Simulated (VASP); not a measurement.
# CmSe (Fm-3m) in VASP: notebook

CmSe is run at these levels: PBE; tasks: single point.

Everything below comes from runs of VASP 6.6.1. Logs are shortened: lines on timing, memory, paths and dates and some standing lists are left out, and cuts for length are marked.

## Step 1: The cell of the first run

It takes space group Fm-3m (No. 225, cubic). The conventional cell has a = 5.874 Å, b = 5.874 Å, c = 5.874 Å, α = 90.00°, β = 90.00°, γ = 90.00°. Cm (site symmetry m-3m) has 6 Se at 2.94 Å within 3.9 Å. Se (site symmetry m-3m) has 6 Cm at 2.94 Å within 3.9 Å.

## Step 2: Single point, PBE

INCAR reads:

```
SYSTEM = CmSe
PREC     = Accurate       ! precision mode
ENCUT    = 500            ! plane-wave cutoff, eV
EDIFF    = 1E-6           ! SCF threshold, eV
ISMEAR   = 0              ! smearing method
SIGMA    = 0.05           ! smearing width, eV
LREAL    = .False.        ! projectors in reciprocal space
LASPH    = .True.         ! aspherical terms in the spheres
NELM     = 200            ! most SCF steps
ALGO     = Normal         ! electronic algorithm
ISIF     = 2              ! what is computed and relaxed
LWAVE    = .False.        ! write WAVECAR
LCHARG   = .False.        ! write CHGCAR
GGA      = PE             ! functional
NBANDS   = 19             ! bands
GGA_COMPAT= .False.      
LMAXMIX  = 6              ! l up to which the mixer works
```

KPOINTS reads:

```
regular mesh
0
Gamma
  10 10 10
  0 0 0
```

POSCAR reads:

```
CmSe
1.0
    0.0000000000      2.9371902137      2.9371902137
    2.9371902137      0.0000000000      2.9371902137
    2.9371902137      2.9371902137      0.0000000000
Cm Se
1 1
Direct
    0.5000000000      0.5000000000      0.5000000000
    0.0000000000      0.0000000000      0.0000000000
```

Potentials or basis: VASP PAW PBE potentials, release 64 (Cm, Se).

Run with:

```sh
$ cat potpaw_PBE.64/Cm/POTCAR potpaw_PBE.64/Se/POTCAR > POTCAR
$ mpirun -np 1 vasp_std > vasp.out
```

OUTCAR:

```text
SYSTEM = CmSe
   PREC = Accurate
   ENCUT = 500
   EDIFF = 1E-6
   ISMEAR = 0
   LREAL = .False.
   LASPH = .True.
   NELM = 200
   ISIF = 2
   GGA = PE

 ion  position               nearest neighbor table
   1  0.500  0.500  0.500-   2 2.94   2 2.94   2 2.94   2 2.94   2 2.94   2 2.94
   2  0.000  0.000  0.000-   1 2.94   1 2.94   1 2.94   1 2.94   1 2.94   1 2.94

  LATTYP: Found a face centered cubic cell.
 ALAT       =     5.8743804274

  Lattice vectors:

 A1 = (   0.0000000000,   2.9371902137,   2.9371902137)
 A2 = (   2.9371902137,   0.0000000000,   2.9371902137)
 A3 = (   2.9371902137,   2.9371902137,   0.0000000000)

Analysis of symmetry for initial positions (statically):
=====================================================================
 Subroutine PRICEL returns:
 Original cell was already a primitive cell.

 Routine SETGRP: Setting up the symmetry group for a
 face centered cubic supercell.

 Subroutine GETGRP returns: Found 48 space group operations
 (whereof 48 operations were pure point group operations)
 out of a pool of 48 trial point group operations.

The static configuration has the point symmetry O_h .

Analysis of symmetry for dynamics (positions and initial velocities):
=====================================================================
 Subroutine PRICEL returns:
 Original cell was already a primitive cell.

 Routine SETGRP: Setting up the symmetry group for a
 face centered cubic supercell.

 Subroutine GETGRP returns: Found 48 space group operations
 (whereof 48 operations were pure point group operations)
 out of a pool of 48 trial point group operations.

The dynamic configuration has the point symmetry O_h .

 Subroutine INISYM returns: Found 48 space group operations
 (whereof 48 operations are pure point group operations),
 and found     1 'primitive' translations

----------------------------------------------------------------------------------------

                                     Primitive cell

  volume of cell :      50.6788

  direct lattice vectors                    reciprocal lattice vectors
     0.000000000  2.937190214  2.937190214    -0.170230718  0.170230718  0.170230718
     2.937190214  0.000000000  2.937190214     0.170230718 -0.170230718  0.170230718
     2.937190214  2.937190214  0.000000000     0.170230718  0.170230718 -0.170230718

  length of vectors
     4.153814235  4.153814235  4.153814235     0.294848253  0.294848253  0.294848253

  position of ions in fractional coordinates (direct lattice)
     0.500000000  0.500000000  0.500000000
     0.000000000  0.000000000  0.000000000

  ion indices of the primitive-cell ions
   primitive index   ion index
                 1           1
                 2           2

----------------------------------------------------------------------------------------

 KPOINTS: regular mesh

Automatic generation of k-mesh.
 Grid dimensions read from file:
 generate k-points for:   10   10   10

 Generating k-lattice:

  Cartesian coordinates                     Fractional coordinates (reciprocal lattice)
    -0.017023072  0.017023072  0.017023072     0.100000000  0.000000000  0.000000000
     0.017023072 -0.017023072  0.017023072     0.000000000  0.100000000  0.000000000
     0.017023072  0.017023072 -0.017023072     0.000000000  0.000000000  0.100000000

  Length of vectors
     0.029484825  0.029484825  0.029484825

  Shift w.r.t. Gamma in fractional coordinates (k-lattice)
     0.000000000  0.000000000  0.000000000

 Subroutine IBZKPT returns following result:
 ===========================================

 Found     47 irreducible k-points:

 Following reciprocal coordinates:
            Coordinates               Weight
  0.000000  0.000000  0.000000      1.000000
  0.100000  0.000000  0.000000      8.000000
  0.200000  0.000000  0.000000      8.000000
  0.300000  0.000000  0.000000      8.000000
  0.400000  0.000000  0.000000      8.000000
  0.500000  0.000000  0.000000      4.000000
[... 16 lines left out ...]
  0.300000  0.300000  0.000000      6.000000
  0.400000  0.300000  0.000000     24.000000
 [... further k-points ...]
   k-points           NKPTS =     47   k-points in BZ     NKDIM =     47   number of bands    NBANDS=     19
   number of dos      NEDOS =    301   number of ions     NIONS =      2
   total plane-waves  NPLWV =  27000
   dimension x,y,z NGX =    30 NGY =   30 NGZ =   30
   dimension x,y,z NGXF=    60 NGYF=   60 NGZF=   60
   ions per type =               1   1
   NGX,Y,Z   is equivalent  to a cutoff of  12.01, 12.01, 12.01 a.u.
   NGXF,Y,Z  is equivalent  to a cutoff of  24.01, 24.01, 24.01 a.u.
 SYSTEM =  CmSe
   PREC   = accura    normal or accurate (medium, high low for compatibility)
   ISTART =      0    job   : 0-new  1-cont  2-samecut
   ICHARG =      2    charge: 1-file 2-atom 10-const
   ISPIN  =      1    spin polarized calculation?
   LNONCOLLINEAR =      F non collinear calculations
   LSORBIT =      F    spin-orbit coupling
   LASPH  =      T    aspherical Exc in radial PAW
   ENCUT  =  500.0 eV  36.75 Ry    6.06 a.u.   7.57  7.57  7.57*2*pi/ulx,y,z
   NELM   =    200;   NELMIN=  2; NELMDL= -5     # of ELM steps
   EDIFF  = 0.1E-05   stopping-criterion for ELM
   LREAL  =      F    real-space projection
   EDIFFG = 0.1E-04   stopping-criterion for IOM
   NSW    =      0    number of steps for IOM
   IBRION =     -1    ionic relax: 0-MD 1-quasi-New 2-CG
   NFREE  =      0    steps in history (QN), initial steepest desc. (CG)
   ISIF   =      2    stress and relaxation
   ISYM   =      2    0-nonsym 1-usesym 2-fastsym
   POTIM  = 0.5000    time-step for ionic-motion
   TEBEG  =    0.0;   TEEND  =   0.0 temperature during run
   PSTRESS=    0.0 pullay stress
   NELECT =      24.0000    total number of electrons
   NUPDOWN=      -1.0000    fix difference up-down
   EMIN   =  10.00;   EMAX   =-10.00  energy-range for DOS
[... 5 lines left out ...]
     AMIX     =   0.40;   BMIX     =  1.00
     AMIX_MAG =   1.60;   BMIX_MAG =  1.00
  volume/ion in A,a.u.               =      25.34       171.00
  Fermi-wavevector in a.u.,A,eV,Ry     =   1.276056  2.411397 22.154635  1.628320
  Thomas-Fermi vector in A             =   2.408734
   LORBIT       =      0    0 simple, 1 ext, 2 COOP (PROOUT), +10 PAW based schemes
   GGA     = PE    functional components
   LHFCALC =     F    Hartree Fock is set to
   AEXX    =    0.0000 exact exchange contribution
   IVDW    =     0    specifies the selected vdW correction
   LEPSILON=     F    determine dielectric tensor
   LRPA    =     F    only Hartree local field effects (RPA)
 non-spin polarized calculation
 Gauss-broadening in eV      SIGMA  =   0.05
  energy-cutoff  :      500.00
  volume of cell :       50.68
 maximum number of plane-waves:      1307
   NGX = 15   NGY = 15   NGZ = 15

 number of electron      23.9999999 magnetization

 Free energy of the ion-electron system (eV)
  ---------------------------------------------------
  ext. energy  EPLUGINS =         0.00000000
  ---------------------------------------------------
  free energy    TOTEN  =       -19.87134839 eV

  energy without entropy =      -19.83626963  energy(sigma->0) =      -19.85380901

 E-fermi :   7.9605     XC(G=0): -10.6716

 val. band max:        7.9581567619   @ k =   0.5000   0.2000   0.0000
 cond. band min:       7.9612984269   @ k =  -0.3000   0.3000   0.0000
 fundamental gap:      0.0031416649
 Fermi energy:         7.9605160028

 k-point     1 :       0.0000    0.0000    0.0000
  band No.  band energies     occupation
      1     -41.5012      2.00000
      2     -11.8595      2.00000
      3     -11.8595      2.00000
      4     -11.8595      2.00000
      5      -6.1086      2.00000
      6       5.3018      2.00000
[... 11 lines left out ...]
     18       9.2918      0.00000
     19       9.2918      0.00000

 k-point     2 :       0.1000    0.0000    0.0000
  band No.  band energies     occupation
      1     -41.5005      2.00000
      2     -11.9193      2.00000
      3     -11.8624      2.00000
      4     -11.8624      2.00000
      5      -5.9848      2.00000
      6       4.8638      2.00000
[... 11 lines left out ...]
     18       9.5891      0.00000
     19      10.1301      0.00000

 k-point     3 :       0.2000    0.0000    0.0000
  band No.  band energies     occupation
      1     -41.4986      2.00000
      2     -12.0671      2.00000
      3     -11.8698      2.00000
      4     -11.8698      2.00000
      5      -5.6606      2.00000
      6       3.9572      2.00000
[... 11 lines left out ...]
     18      10.1958      0.00000
     19      11.4800      0.00000

 k-point     4 :       0.3000    0.0000    0.0000
  band No.  band energies     occupation
      1     -41.4962      2.00000
      2     -12.2356      2.00000
      3     -11.8789      2.00000
      4     -11.8789      2.00000
      5      -5.2533      2.00000
      6       3.0618      2.00000
[... 11 lines left out ...]
     18      11.0349      0.00000
     19      12.7548      0.00000

 k-point     5 :       0.4000    0.0000    0.0000
  band No.  band energies     occupation
      1     -41.4942      2.00000
      2     -12.3624      2.00000
      3     -11.8863      2.00000
      4     -11.8863      2.00000
      5      -4.9114      2.00000
      6       2.4220      2.00000
[... 11 lines left out ...]
     18      11.9514      0.00000
     19      12.9533      0.00000
[... 334 lines left out ...]
      2     -12.2720      2.00000
      3     -12.0016      2.00000
      4     -11.8898      2.00000
      5      -5.0556      2.00000
      6       2.7816      2.00000
[... 11 lines left out ...]
     18      11.9914      0.00000
     19      12.2262      0.00000

 k-point    22 :      -0.2000    0.2000    0.0000
  band No.  band energies     occupation
      1     -41.4953      2.00000
      2     -12.2029      2.00000
      3     -11.9675      2.00000
      4     -11.8715      2.00000
      5      -5.2438      2.00000
      6       3.0433      2.00000
[... 11 lines left out ...]
     18      10.9384      0.00000
     19      12.2063      0.00000

 k-point    23 :       0.3000    0.3000    0.0000
  band No.  band energies     occupation
      1     -41.4945      2.00000
      2     -12.1480      2.00000
      3     -11.9533      2.00000
      4     -11.9533      2.00000
      5      -5.4730      2.00000
      6       3.4426      2.00000
[... 11 lines left out ...]
     18      11.2159      0.00000
     19      12.7851      0.00000

 k-point    24 :       0.4000    0.3000    0.0000
  band No.  band energies     occupation
      1     -41.4929      2.00000
      2     -12.1950      2.00000
      3     -11.9809      2.00000
      4     -11.9672      2.00000
      5      -5.4195      2.00000
      6       3.5932      2.00000
[... 11 lines left out ...]
     18      11.7980      0.00000
     19      13.2589      0.00000

 [... further k-points ...]

------------------------ aborting loop because EDIFF is reached ----------------------------------------

  FORCE on cell =-STRESS in cart. coord.  units (eV):
  Direction    XX          YY          ZZ          XY          YZ          ZX
  --------------------------------------------------------------------------------------
  -------------------------------------------------------------------------------------
  Total       -2.3660779     -2.3660779     -2.3660779      0.0000000      0.0000000      0.0000000
  in kB      -74.8020347    -74.8020347    -74.8020347      0.0000000      0.0000000      0.0000000
  external PRESSURE =     -74.8020347 kB  Pullay stress =       0.0000000 kB

 VOLUME and BASIS-vectors are now :
 -----------------------------------------------------------------------------
  energy-cutoff  :      500.00
  volume of cell :       50.68
      direct lattice vectors                 reciprocal lattice vectors
     0.000000000  2.937190214  2.937190214    -0.170230718  0.170230718  0.170230718
     2.937190214  0.000000000  2.937190214     0.170230718 -0.170230718  0.170230718
     2.937190214  2.937190214  0.000000000     0.170230718  0.170230718 -0.170230718

 POSITION                                       TOTAL-FORCE (eV/Angst)
 -----------------------------------------------------------------------------------
      2.93719      2.93719      2.93719         0.000000     -0.000000      0.000000
      0.00000      0.00000      0.00000         0.000000      0.000000     -0.000000
 -----------------------------------------------------------------------------------
    total drift:                                0.000000     -0.000000      0.000000

  FREE ENERGIE OF THE ION-ELECTRON SYSTEM (eV)
  ---------------------------------------------------
  free  energy   TOTEN  =       -19.8713483892 eV

  energy  without entropy=      -19.8362696338  energy(sigma->0) =      -19.85380901
```

Wall time 86 s (1 thread of Intel Xeon 8259CL, shared host); peak memory 0.22 GiB.

What came out:

- Free energy: -19.8713 eV
- Pressure: -7.5 GPa
- Band gap on the k mesh: zero (bands 12 and 13 overlap by 0.16 eV)

Caveat: the cell stands under tension; spin-orbit coupling is left out, which moves the levels of the heavy elements.

## Step 3: Single point, PBE, collinear spin (25.34 Å³/atom)

INCAR reads:

```
SYSTEM = CmSe
PREC     = Accurate       ! precision mode
ENCUT    = 500            ! plane-wave cutoff, eV
EDIFF    = 1E-6           ! SCF threshold, eV
ISMEAR   = 0              ! smearing method
SIGMA    = 0.05           ! smearing width, eV
LREAL    = .FALSE.        ! projectors in reciprocal space
LASPH    = .TRUE.         ! aspherical terms in the spheres
NELM     = 200            ! most SCF steps
ALGO     = Normal         ! electronic algorithm
ISIF     = 2              ! what is computed and relaxed
LWAVE    = .FALSE.        ! write WAVECAR
LCHARG   = .TRUE.         ! write CHGCAR
ISPIN    = 2              ! spin polarisation
MAGMOM   = 7.08 0         ! initial moments
LORBIT   = 11             ! projections on sites
LMAXMIX  = 6              ! l up to which the mixer works
GGA      = PE             ! functional
LELF     = .TRUE.         ! ELF
LVHAR    = .TRUE.       
NBANDS   = 23             ! bands
GGA_COMPAT= .FALSE.
```

KPOINTS reads:

```
regular mesh
0
G
  10 10 10
  0 0 0
```

POSCAR is that of step 2.

Potentials or basis: VASP PAW PBE potentials, release 64 (Cm, Se).

Run with:

```sh
$ cat potpaw_PBE.64/Cm/POTCAR potpaw_PBE.64/Se/POTCAR > POTCAR
$ mpirun -np 1 vasp_std > vasp.out
```

It took 3.3 min on 1 thread of Intel Xeon 8259CL, shared host; peak memory 0.27 GiB.

It converged, with:

```yaml
Free_energy: -24.4514 eV
Pressure: -0.4 GPa
Net_moment: 6.69 μB per cell
Site_moments: Cm +6.51; Se -0.04 μB
Valence_electrons_inside_the_program's_atomic_spheres: Cm 16.24; Se 3.93
```

Levels at points of the mesh, in eV from the Fermi level:
Spin up:
| k point | band 12 | band 13 | band 14 | band 15 | band 16 | band 17 | band 18 | band 19 |
| --- | --- | --- | --- | --- | --- | --- | --- | --- |
| (0.00, 0.00, 0.00) | -2.90 | -1.26 | -1.26 | -1.26 | -0.01 | -0.01 | -0.01 | -0.01 |
| (0.50, 0.00, 0.00) | -2.99 | -2.99 | -2.89 | -2.88 | 2.73 | 2.76 | 2.91 | 2.91 |
| (0.50, 0.50, 0.00) | -3.02 | -2.89 | -2.01 | -1.94 | -1.94 | 1.57 | 2.25 | 4.13 |
Spin down:
```csv
k point,band 5,band 6,band 7,band 8,band 9,band 10,band 11,band 12,band 13,band 14
"(0.00, 0.00, 0.00)",-14.80,-3.20,-3.20,-3.20,0.27,0.42,0.79,0.79,0.79,0.93
"(0.50, 0.00, 0.00)",-13.36,-6.48,-4.50,-4.50,0.15,0.47,0.47,0.72,0.72,0.82
"(0.50, 0.50, 0.00)",-14.27,-4.22,-3.44,-3.44,-1.45,0.57,0.61,0.70,0.70,0.79
```

Caveat: the magnetic or orbital state may not be the lowest; spin-orbit coupling is left out, which moves the levels of the heavy elements. With open d or f shells a metallic result of PBE can be an artefact of self-interaction; +U or a hybrid may open a gap.

## Step 4: Single point, PBE, collinear spin

INCAR reads:

```
ALGO = Normal ; EDIFF = 1E-6
ENCUT = 500 ; GGA = PE
GGA_COMPAT = F ; ISIF = 2
ISMEAR = 0 ; ISPIN = 2
LASPH = T ; LCHARG = F
LMAXMIX = 6 ; LORBIT = 11
LREAL = F ; LWAVE = F
MAGMOM = 0.5 0 ; NBANDS = 23
NELM = 200 ; PREC = Accurate
SIGMA = 0.05
```

KPOINTS reads:

```
k-points
0
Gamma
  10 10 10
```

POSCAR is that of step 3.

Run with:

```sh
$ cat potpaw_PBE.64/Cm/POTCAR potpaw_PBE.64/Se/POTCAR > POTCAR
$ mpirun -np 1 vasp_std > vasp.out
```

Wall time 5.8 min (1 thread of Intel Xeon 8259CL, shared host); peak memory 0.27 GiB.

It converged, with:

| Property | Result |
| --- | --- |
| Free energy | -24.4514 eV |
| Pressure | -0.5 GPa |
| Net moment | 6.69 μB per cell |
| Site moments | Cm +6.51; Se -0.04 μB |
| Valence electrons inside the program's atomic spheres | Cm 16.24; Se 3.93 |

Levels at points of the mesh, in eV from the Fermi level:
Spin up:
```csv
k point,band 11,band 12,band 13,band 14,band 15,band 16,band 17,band 18,band 19,band 20
"(0.00, 0.00, 0.00)",-2.90,-2.90,-1.26,-1.26,-1.26,-0.01,-0.01,-0.01,-0.01,0.93
"(0.50, 0.00, 0.00)",-3.11,-2.99,-2.99,-2.89,-2.88,2.73,2.76,2.91,2.91,6.70
"(0.50, 0.50, 0.00)",-3.02,-3.02,-2.88,-2.00,-1.94,-1.94,1.57,2.25,4.13,4.13
```
Spin down:
| k point | band 6 | band 7 | band 8 | band 9 | band 10 | band 11 | band 12 | band 13 |
| --- | --- | --- | --- | --- | --- | --- | --- | --- |
| (0.00, 0.00, 0.00) | -3.20 | -3.20 | -3.20 | 0.27 | 0.42 | 0.79 | 0.79 | 0.79 |
| (0.50, 0.00, 0.00) | -6.48 | -4.51 | -4.51 | 0.15 | 0.47 | 0.47 | 0.72 | 0.72 |
| (0.50, 0.50, 0.00) | -4.23 | -3.45 | -3.45 | -1.46 | 0.58 | 0.61 | 0.70 | 0.70 |

Caveat: the magnetic or orbital state may not be the lowest; spin-orbit coupling is left out, which moves the levels of the heavy elements. With open d or f shells a metallic result of PBE can be an artefact of self-interaction; +U or a hybrid may open a gap.

[end of part 1 of 2]
